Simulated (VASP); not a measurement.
Set up this calculation in VASP 6.6.1, as the native input.

```yaml
Task: single point
Functional: PBE
Dispersion: D3(BJ)
Potentials_or_basis: VASP PAW PBE potentials, release 64 (Si, Ge_d)
Cutoff: 410 eV
k_mesh: 9 × 9 × 1
Occupations: gaussian, width 0.1 eV
Spin: no spin polarisation
Dipole_correction: yes
Further_INCAR_settings: ALGO = Normal; EDIFF = 1e-06; NBANDS = 26; NELMDL = -8
```

The structure of SiGe lies in POSCAR:

```
SiGe
1.0
    3.9206516688      0.0000000000      0.0000000000
   -1.9603258344      3.3953839446      0.0000000000
    0.0000000000      0.0000000000     18.6760188852
Si Ge
2 2
Direct
    0.3333333333      0.6666666667      0.2724354411
    0.0000000000      1.0000000000      0.5288075015
    0.6666666667      0.3333333333      0.2409507094
    0.3333333333      0.6666666667      0.4973227699
```

These files were run (other wordings do the same):

INCAR

```
SYSTEM = SiGe
PREC     = Accurate       ! precision mode
ENCUT    = 410            ! plane-wave cutoff, eV
EDIFF    = 1E-6           ! SCF threshold, eV
ISMEAR   = 0              ! smearing method
SIGMA    = 0.1            ! smearing width, eV
LREAL    = .FALSE.        ! projectors in reciprocal space
LASPH    = .TRUE.         ! aspherical terms in the spheres
NELM     = 120            ! most SCF steps
ALGO     = Normal         ! electronic algorithm
ISIF     = 2              ! what is computed and relaxed
LWAVE    = .FALSE.        ! write WAVECAR
LCHARG   = .FALSE.        ! write CHGCAR
LDIPOL   = .TRUE.       
IDIPOL   = 3            
DIPOL    = 0.5 0.5 0.385
GGA      = PE             ! functional
IVDW     = 12             ! dispersion correction
NBANDS   = 26             ! bands
GGA_COMPAT= .FALSE.      
NELMDL   = -8
```

KPOINTS

```
regular mesh
0
G
  9 9 1
  0 0 0
```

Potentials or basis: VASP PAW PBE potentials, release 64 (Si, Ge_d).

The run is started by

```sh
$ cat potpaw_PBE.64/Si/POTCAR potpaw_PBE.64/Ge_d/POTCAR > POTCAR
$ mpirun -np 1 vasp_std > vasp.out
```

Results of the run:

```
Largest force              : 0.174 eV/Å
Band gap on the k mesh     : 0.02 eV, direct
Dispersion energy per atom : -0.212 eV
```

Run time: 46 s on 1 thread of Intel(R) Xeon(R) 6975P-C (Granite Rapids), on a shared host, peak memory 0.32 GiB.
